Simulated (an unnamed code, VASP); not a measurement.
# H5C2O2: VASP beside the unnamed code

```
C O H
1.0
     7.93701    0.00000    0.00000
     0.00000    7.93701    0.00000
     0.00000    0.00000    7.93701
C O H
8 8 20
Direct
  0.72639 0.35619 0.05283
  0.88650 0.68309 0.49244
  0.43197 0.55373 0.57981
  0.20010 0.62851 0.05301
  0.14609 0.14140 0.97241
  0.56659 0.86899 0.08953
  0.25509 0.10958 0.52229
  0.74554 0.15375 0.51474
  0.57232 0.33682 0.14593
  0.05863 0.72750 0.46605
  0.53554 0.50856 0.68342
  0.15949 0.54627 0.17657
  0.17617 0.04776 0.09005
  0.52105 0.72527 0.11668
  0.11829 0.17616 0.53925
  0.69288 0.07156 0.63239
  0.74041 0.24525 0.97065
  0.53333 0.45122 0.16782
  0.72243 0.46837 0.97121
  0.83601 0.36526 0.13834
  0.83186 0.77377 0.58143
  0.09769 0.66248 0.36811
  0.81249 0.68892 0.37464
  0.87255 0.55532 0.54595
  0.45913 0.55193 0.44129
  0.30278 0.59814 0.61539
  0.18835 0.76815 0.05022
  0.24705 0.56472 0.93658
  0.16730 0.28034 0.98150
  0.09520 0.09358 0.84981
  0.50363 0.95071 0.99459
  0.67471 0.92527 0.15926
  0.31859 0.09694 0.39691
  0.32682 0.05924 0.63337
  0.75723 0.29388 0.52166
  0.78303 0.09562 0.39171
```

Alike in both runs: functional PBE; dispersion D3(BJ); k mesh 1 × 1 × 1; occupations fermi-dirac, width 0.05 eV; no spin polarisation.

The unnamed code relaxed the structure, and its values are those at the end. VASP's run is a single point on that final structure, the one shown.

```csv
,VASP,unnamed code
version,VASP 6.6.1,unnamed code
potentials or method,"VASP PAW PBE potentials, release 64 (C, O, H)","scalar-relativistic, plane waves, PAW"
plane-wave cutoff (eV),520,420
valence electrons in the cell,100,100
```

```csv
,VASP,unnamed code,unnamed code less VASP
rms of the force components (eV/Å),0.147,0.089,-0.0585
```

One of these differences is far larger than is usual between the two programs; its cause wasn't traced.

Noted on VASP's run: the standard files for N, O and F lose accuracy on very short bonds.

Time and hardware:

- unnamed code: 38 s of wall time on 1 thread of an Arm Neoverse V2, started by `dft run input.yaml --threads 1 --pin off --max-ram 3072MiB --backend cpu --events-out ev --progress --plain --runs-dir out`.

Each run was timed once on a host shared with other jobs, which can slow it. The unnamed code's time covers its whole relaxation, of 13 steps. The unnamed code was a development build.
